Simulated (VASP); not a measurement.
# PtSe2 in VASP: further runs

Runs on PtSe2. Level: PBE+D3(BJ). Tasks: single point.

All numbers are computed with VASP 6.6.1; they aren't measurements. Logs are shortened: lines on timing, memory, paths and dates and some standing lists are left out, and cuts for length are marked.

## Step 1: The cell of the first run

The cell holds a slab with vacuum, 3 atoms: a = 3.489 Å, b = 3.489 Å, c = 22.959 Å, α = 90.00°, β = 90.00°, γ = 120.00°.

## Step 2: Single point, PBE+D3(BJ)

File INCAR:

```
SYSTEM = PtSe2
ALGO = Normal
DIPOL = 0.5 0.5 0.500
EDIFF = 1E-6
ENCUT = 400
GGA = PE
GGA_COMPAT = .FALSE.
IDIPOL = 3
ISIF = 2
ISMEAR = 0
IVDW = 12
LASPH = .TRUE.
LCHARG = .FALSE.
LDIPOL = .TRUE.
LREAL = .FALSE.
LWAVE = .FALSE.
NBANDS = 18
NELM = 120
NELMDL = -8
PREC = Accurate
SIGMA = 0.05
```

File KPOINTS:

```
k-points
0
G
  12 12 1
  0 0 0
```

File POSCAR:

```
PtSe2
1.0
    3.4885305600      0.0000000000      0.0000000000
   -1.7442652800      3.0211560900      0.0000000000
    0.0000000000      0.0000000000     22.9588359756
Pt Se
1 2
Direct
    0.0000000000      0.0000000000      0.5000000000
    0.3333333300      0.6666666700      0.5644378482
    0.6666666700      0.3333333300      0.4355621518
```

Potentials or basis: VASP PAW PBE potentials, release 64 (Pt, Se).

Started as:

```console
$ cat potpaw_PBE.64/Pt/POTCAR potpaw_PBE.64/Se/POTCAR > POTCAR
$ mpirun -np 1 vasp_std > vasp.out
```

OUTCAR:

```text
SYSTEM = PtSe2
   EDIFF = 1E-6
   ENCUT = 400
   GGA = PE
   ISIF = 2
   ISMEAR = 0
   IVDW = 12
   LASPH = .TRUE.
   LREAL = .FALSE.
   NELM = 120
   NELMDL = -8
   PREC = Accurate
 IVDW          = 12

 ion  position               nearest neighbor table
   1  0.000  0.000  0.500-   2 2.50   3 2.50   3 2.50   2 2.50   3 2.50   2 2.50
   2  0.333  0.667  0.564-   1 2.50   1 2.50   1 2.50
   3  0.667  0.333  0.436-   1 2.50   1 2.50   1 2.50

  LATTYP: Found a hexagonal cell.
 ALAT       =     3.4885305600
 C/A-ratio  =     6.5812340126

  Lattice vectors:

 A1 = (   3.4885305600,   0.0000000000,   0.0000000000)
 A2 = (  -1.7442652800,   3.0211560900,   0.0000000000)
 A3 = (   0.0000000000,   0.0000000000,  22.9588359756)

Analysis of symmetry for initial positions (statically):
=====================================================================
 Subroutine PRICEL returns:
 Original cell was already a primitive cell.

 Routine SETGRP: Setting up the symmetry group for a
 hexagonal supercell.

 Subroutine GETGRP returns: Found 12 space group operations
 (whereof 12 operations were pure point group operations)
 out of a pool of 24 trial point group operations.

The static configuration has the point symmetry D_3d.

Analysis of symmetry for dynamics (positions and initial velocities):
=====================================================================
 Subroutine PRICEL returns:
 Original cell was already a primitive cell.

 Routine SETGRP: Setting up the symmetry group for a
 hexagonal supercell.

 Subroutine GETGRP returns: Found 12 space group operations
 (whereof 12 operations were pure point group operations)
 out of a pool of 24 trial point group operations.

The dynamic configuration has the point symmetry D_3d.

 Subroutine INISYM returns: Found 12 space group operations
 (whereof 12 operations are pure point group operations),
 and found     1 'primitive' translations

----------------------------------------------------------------------------------------

                                     Primitive cell

  volume of cell :     241.9722

  direct lattice vectors                    reciprocal lattice vectors
     3.488530560  0.000000000  0.000000000     0.286653645  0.165499559  0.000000000
    -1.744265280  3.021156090  0.000000000     0.000000000  0.330999118  0.000000000
     0.000000000  0.000000000 22.958835976     0.000000000  0.000000000  0.043556215

  length of vectors
     3.488530560  3.488530563 22.958835976     0.330999118  0.330999118  0.043556215

  position of ions in fractional coordinates (direct lattice)
     0.000000000  0.000000000  0.500000000
     0.333333330  0.666666670  0.564437848
     0.666666670  0.333333330  0.435562152

  ion indices of the primitive-cell ions
   primitive index   ion index
                 1           1
                 2           2
                 3           3

----------------------------------------------------------------------------------------

 KPOINTS: k-points

Automatic generation of k-mesh.
 Grid dimensions read from file:
 generate k-points for:   12   12    1

 Generating k-lattice:

  Cartesian coordinates                     Fractional coordinates (reciprocal lattice)
     0.023887804  0.013791630  0.000000000     0.083333333  0.000000000  0.000000000
     0.000000000  0.027583260  0.000000000     0.000000000  0.083333333  0.000000000
     0.000000000  0.000000000  0.043556215     0.000000000  0.000000000  1.000000000

  Length of vectors
     0.027583260  0.027583260  0.043556215

  Shift w.r.t. Gamma in fractional coordinates (k-lattice)
     0.000000000  0.000000000  0.000000000

 Subroutine IBZKPT returns following result:
 ===========================================

 Found     19 irreducible k-points:

 Following reciprocal coordinates:
            Coordinates               Weight
  0.000000  0.000000  0.000000      1.000000
  0.083333 -0.000000  0.000000      6.000000
  0.166667 -0.000000  0.000000      6.000000
  0.250000 -0.000000  0.000000      6.000000
  0.333333 -0.000000  0.000000      6.000000
  0.416667  0.000000  0.000000      6.000000
[... 11 lines left out ...]
  0.333333  0.250000  0.000000     12.000000
  0.333333  0.333333  0.000000      2.000000
   k-points           NKPTS =     19   k-points in BZ     NKDIM =     19   number of bands    NBANDS=     18
   number of dos      NEDOS =    301   number of ions     NIONS =      3
   total plane-waves  NPLWV =  86400
   dimension x,y,z NGX =    24 NGY =   24 NGZ =  150
   dimension x,y,z NGXF=    48 NGYF=   48 NGZF=  300
   ions per type =               1   2
   NGX,Y,Z   is equivalent  to a cutoff of  11.44, 11.44, 10.86 a.u.
   NGXF,Y,Z  is equivalent  to a cutoff of  22.87, 22.87, 21.72 a.u.
 SYSTEM =  PtSe2
   PREC   = accura    normal or accurate (medium, high low for compatibility)
   ISTART =      0    job   : 0-new  1-cont  2-samecut
   ICHARG =      2    charge: 1-file 2-atom 10-const
   ISPIN  =      1    spin polarized calculation?
   LNONCOLLINEAR =      F non collinear calculations
   LSORBIT =      F    spin-orbit coupling
   LASPH  =      T    aspherical Exc in radial PAW
   ENCUT  =  400.0 eV  29.40 Ry    5.42 a.u.   5.69  5.69 37.44*2*pi/ulx,y,z
   NELM   =    120;   NELMIN=  2; NELMDL= -8     # of ELM steps
   EDIFF  = 0.1E-05   stopping-criterion for ELM
   LREAL  =      F    real-space projection
   EDIFFG = 0.1E-04   stopping-criterion for IOM
   NSW    =      0    number of steps for IOM
   IBRION =     -1    ionic relax: 0-MD 1-quasi-New 2-CG
   NFREE  =      0    steps in history (QN), initial steepest desc. (CG)
   ISIF   =      2    stress and relaxation
   ISYM   =      2    0-nonsym 1-usesym 2-fastsym
   POTIM  = 0.5000    time-step for ionic-motion
   TEBEG  =    0.0;   TEEND  =   0.0 temperature during run
   PSTRESS=    0.0 pullay stress
   NELECT =      22.0000    total number of electrons
   NUPDOWN=      -1.0000    fix difference up-down
   EMIN   =  10.00;   EMAX   =-10.00  energy-range for DOS
   EFERMI =   0.00;   METHOD = LEGACY
   ISMEAR =     0;   SIGMA  =   0.05  broadening in eV -4-tet -1-fermi 0-gaus
   EFERMI_NEDOS =   21; number of points for ismear=-14 and -15
   IALGO  =     38    algorithm
   IMIX   =      4    mixing-type and parameters
     AMIX     =   0.40;   BMIX     =  1.00
     AMIX_MAG =   1.60;   BMIX_MAG =  1.00
  volume/ion in A,a.u.               =      80.66       544.30
  Fermi-wavevector in a.u.,A,eV,Ry     =   0.736140  1.391103  7.373030  0.541902
  Thomas-Fermi vector in A             =   1.829507
   LORBIT       =      0    0 simple, 1 ext, 2 COOP (PROOUT), +10 PAW based schemes
   GGA     = PE    functional components
   LHFCALC =     F    Hartree Fock is set to
   AEXX    =    0.0000 exact exchange contribution
   IVDW    =    12    specifies the selected vdW correction
   LEPSILON=     F    determine dielectric tensor
   LRPA    =     F    only Hartree local field effects (RPA)
 non-spin polarized calculation
 Gauss-broadening in eV      SIGMA  =   0.05
  energy-cutoff  :      400.00
  volume of cell :      241.97
 maximum number of plane-waves:      4423
 NGX is ok and might be reduce to    24
   NGX = 11   NGY = 11   NGZ = 75

 dipolmoment           0.000000      0.000000      0.000000 electrons x Angstroem

 number of electron      21.9999997 magnetization

 dipolmoment           0.000000      0.000000     -0.000000 electrons x Angstroem

 Free energy of the ion-electron system (eV)
  ---------------------------------------------------
  ext. energy  EPLUGINS =         0.00000000
  ---------------------------------------------------
  free energy    TOTEN  =       -13.94163500 eV

  energy without entropy =      -13.94163500  energy(sigma->0) =      -13.94163500

 E-fermi :  -1.9742     XC(G=0):  -3.2076

 val. band max:       -2.2280257917   @ k =   0.0833  -0.0000   0.0000
 cond. band min:      -1.5757324498   @ k =   0.2500   0.2500   0.0000
 fundamental gap:      0.6522933419
 Fermi energy:        -1.9741591376

 k-point     1 :       0.0000    0.0000    0.0000
  band No.  band energies     occupation
      1     -17.0351      2.00000
      2     -15.5778      2.00000
      3      -8.5123      2.00000
      4      -7.5603      2.00000
      5      -7.5603      2.00000
      6      -5.6825      2.00000
[... 10 lines left out ...]
     17       3.3666      0.00000
     18       3.7279      0.00000

 k-point     2 :       0.0833   -0.0000    0.0000
  band No.  band energies     occupation
      1     -16.9461      2.00000
      2     -15.5556      2.00000
      3      -8.4116      2.00000
      4      -7.6425      2.00000
      5      -7.5198      2.00000
      6      -5.7994      2.00000
[... 10 lines left out ...]
     17       3.7496      0.00000
     18       3.9774      0.00000

 k-point     3 :       0.1667   -0.0000    0.0000
  band No.  band energies     occupation
      1     -16.6898      2.00000
      2     -15.4941      2.00000
      3      -8.1389      2.00000
      4      -7.7899      2.00000
      5      -7.4272      2.00000
      6      -6.2405      2.00000
[... 10 lines left out ...]
     17       4.1114      0.00000
     18       4.2807      0.00000

 k-point     4 :       0.2500   -0.0000    0.0000
  band No.  band energies     occupation
      1     -16.3029      2.00000
      2     -15.4060      2.00000
      3      -8.0267      2.00000
      4      -7.6085      2.00000
      5      -7.3622      2.00000
      6      -7.0200      2.00000
[... 270 lines left out ...]
      4      -7.7999      2.00000
      5      -7.1817      2.00000
      6      -6.8505      2.00000
[... 10 lines left out ...]
     17       5.7292      0.00000
     18       6.0268      0.00000

 k-point    18 :       0.3333    0.2500    0.0000
  band No.  band energies     occupation
      1     -15.1983      2.00000
      2     -15.1097      2.00000
      3      -8.5386      2.00000
      4      -7.8780      2.00000
      5      -7.4148      2.00000
      6      -6.6604      2.00000
[... 10 lines left out ...]
     17       6.2130      0.00000
     18       6.6998      0.00000

 k-point    19 :       0.3333    0.3333    0.0000
  band No.  band energies     occupation
      1     -15.1088      2.00000
      2     -15.1088      2.00000
      3      -8.2110      2.00000
      4      -7.9173      2.00000
      5      -7.9173      2.00000
      6      -6.4484      2.00000
[... 10 lines left out ...]
     17       6.1239      0.00000
     18       7.2087      0.00000

------------------------ aborting loop because EDIFF is reached ----------------------------------------

 vacuum level on the upper side and lower side of the slab       (xc-potential included)        -0.007        -0.007

 Edisp (eV)   -0.98695

 E8    (eV) :    -0.4518

  FORCE on cell =-STRESS in cart. coord.  units (eV):
  Direction    XX          YY          ZZ          XY          YZ          ZX
  --------------------------------------------------------------------------------------
  -------------------------------------------------------------------------------------
  Total       3.34669     3.34669    -0.85667     0.00000     0.00000    -0.00000
  in kB      22.15952    22.15952    -5.67227     0.00000     0.00000    -0.00000
  external pressure =       12.88 kB  Pullay stress =        0.00 kB

 VOLUME and BASIS-vectors are now :
 -----------------------------------------------------------------------------
  energy-cutoff  :      400.00
  volume of cell :      241.97
      direct lattice vectors                 reciprocal lattice vectors
     3.488530560  0.000000000  0.000000000     0.286653645  0.165499559  0.000000000
    -1.744265280  3.021156090  0.000000000     0.000000000  0.330999118  0.000000000
     0.000000000  0.000000000 22.958835976     0.000000000  0.000000000  0.043556215

 POSITION                                       TOTAL-FORCE (eV/Angst)
 -----------------------------------------------------------------------------------
      0.00000      0.00000     11.47942         0.000000      0.000000      0.000000
     -0.00000      2.01410     12.95884         0.000000     -0.000000     -0.278137
      1.74427      1.00705     10.00000        -0.000000      0.000000      0.278137
 -----------------------------------------------------------------------------------
    total drift:                               -0.000000      0.000000     -0.000000

  FREE ENERGIE OF THE ION-ELECTRON SYSTEM (eV)
  ---------------------------------------------------
  free  energy   TOTEN  =       -14.9285883864 eV

  energy  without entropy=      -14.9285883864  energy(sigma->0) =      -14.92858839

 vacuum level on the upper side and lower side of the slab         2.757         2.757
```

It took 56 s on 1 thread of Intel Xeon 6975P-C (Granite Rapids), shared host; peak memory 0.3 GiB.

Results:

* Free energy: -14.9286 eV
* Largest force: 0.278 eV/Å
* Band gap on the k mesh: 0.65 eV (least direct gap 1.20 eV)
* Dispersion energy per atom: -0.329 eV

Forces on the atoms (eV/Å):
```
Pt   0.000  0.000  0.000
Se   0.000  0.000 -0.278
Se   0.000  0.000  0.278
```

Levels at points of the mesh, in eV from the valence-band top:
```csv
k point,band 9,band 10,band 11,band 12,band 13,band 14
"(0.00, 0.00, 0.00)",-1.83,0.00,0.00,2.60,2.60,3.98
"(0.50, 0.00, 0.00)",-2.41,-2.02,-1.75,2.02,2.18,3.99
```

Caveat: spin-orbit coupling is left out, which moves the levels of the heavy elements.

(Part 1 of 2 ends here.)
